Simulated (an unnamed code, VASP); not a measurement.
One calculation of PC, two programs

```
P C
1.0
     3.26849    0.00000    0.00000
     0.00000    3.26849    0.00000
     0.00000    0.00000    5.92978
P C
2 2
Direct
  0.00000 0.50000 0.85158
  0.50000 0.00000 0.14842
  0.00000 0.50000 0.37143
  0.50000 0.00000 0.62857
```

Change from the starting cell: species swapped into the HfAu type (P4/nmm, No. 129).

Alike in both runs: task relaxation of cell and atoms; functional PBE; k mesh 6 × 6 × 4; occupations gaussian, width 0.2 eV; no spin polarisation.

```csv
,VASP,unnamed code
version,VASP 6.6.1,unnamed code
potentials or method,"VASP PAW PBE potentials, release 64 (P, C_h)","scalar-relativistic, plane waves, PAW"
plane-wave cutoff (eV),1300,420
valence electrons in the cell,18,18
```

|  | VASP | unnamed code | unnamed code less VASP |
| --- | --- | --- | --- |
| gap on the k mesh at the Fermi level, each at its own relaxed structure (eV) | none | none | - |
| relaxed volume (Å³/atom) | 10.71 | 10.96 | +0.253 |
| relaxed length of the cell vector where the two differ most in proportion (Å) | 5.169 | 5.294 | +0.1255 |

A gap of «none» marks a metal or a gap that the smearing closes.

Noted on VASP's run: the volume moved by over 15 %.

Time and hardware:

|  | VASP | unnamed code |
| --- | --- | --- |
| wall time | not given | 12 s |
| run on | 1 core | 1 thread |
| processor | Intel Xeon 6975P-C (Granite Rapids) | Intel Xeon 6975P-C (Granite Rapids) |
| launch command | `mpirun -np 1 vasp_std > vasp.out` | `dft run input.yaml --threads 1 --pin off --max-ram 2560MiB --backend cpu --events-out ev --progress --plain --runs-dir out` |

Each time is that of a single run on a shared host, so it is rough. The unnamed code's time covers its whole relaxation, of 11 steps. The unnamed code was a development build.
